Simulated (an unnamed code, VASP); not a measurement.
# Ta5W3 in VASP and in the unnamed code

```
CELL_PARAMETERS angstrom
6.53836 0.00227 -0.00222
0.00223 6.52057 0.00580
-0.00218 0.00581 6.51965
ATOMIC_POSITIONS crystal
Ta 0.49825 0.00105 0.00188
Ta 0.00219 0.00166 0.49768
Ta 0.49802 0.49703 0.00232
Ta 0.49820 0.00142 0.49793
Ta 0.24403 0.74723 0.24759
Ta 0.24404 0.25176 0.75212
Ta 0.49825 0.49746 0.49829
Ta 0.75594 0.74694 0.24778
Ta 0.75594 0.25157 0.75241
Ta 0.75576 0.74752 0.75183
W 0.00159 0.00098 0.00149
W 0.00127 0.49749 0.00186
W 0.24446 0.25102 0.24832
W 0.75438 0.25072 0.24862
W 0.00160 0.49785 0.49836
W 0.24543 0.74816 0.75119
```

Alike in both runs: task single point; functional PBE; k mesh 5 × 5 × 5; occupations gaussian, width 0.1 eV; no spin polarisation.

|  | VASP | unnamed code |
| --- | --- | --- |
| version | VASP 6.6.1 | unnamed code |
| potentials or method | VASP PAW PBE potentials, release 64 (Ta_pv, W_sv) | scalar-relativistic, plane waves, PAW |
| plane-wave cutoff (eV) | 520 | 420 |
| valence electrons in the cell | 194 | 214 |

|  | VASP | unnamed code | unnamed code less VASP |
| --- | --- | --- | --- |
| gap on the k mesh at the Fermi level (eV) | none | none | - |
| pressure (GPa) | -0.6 | -0.8 | -0.22 |
| traceless stress, the component that is largest in VASP (GPa) | 0.12 | 0.12 | -0.003 |
| rms of the force components (eV/Å) | 0.020 | 0.018 | -0.0019 |

Atom by atom the forces differ by 0.005 eV/Å (rms over components). A gap of «none» marks a metal or a gap that the smearing closes. The functional is the same, so the differences come from potentials, cutoffs and numerics. VASP's potentials hold 194 valence electrons a cell and the unnamed code's 214, so a difference there can come from the potentials and not from the codes.

Spin-orbit coupling is off throughout.

Time and hardware:

|  | VASP | unnamed code |
| --- | --- | --- |
| wall time | not given | 83 s |
| run on | 1 MPI rank | 4 threads |
| processor | AMD EPYC 7R13 (Zen 3) | Intel Xeon Platinum 8259CL (Skylake/Cascade Lake) |
| GPUs | 1 NVIDIA H100 GPU | none |
| launch command | `mpirun -np 1 vasp_std > vasp.out` | `dft run input.yaml --threads 4 --pin off --max-ram 9216MiB --backend cpu --events-out ev --progress --plain --runs-dir out` |

Each time is that of a single run on a host shared with other jobs, which can slow it. A run may also have computed things that aren't shown. The unnamed code was a development build.
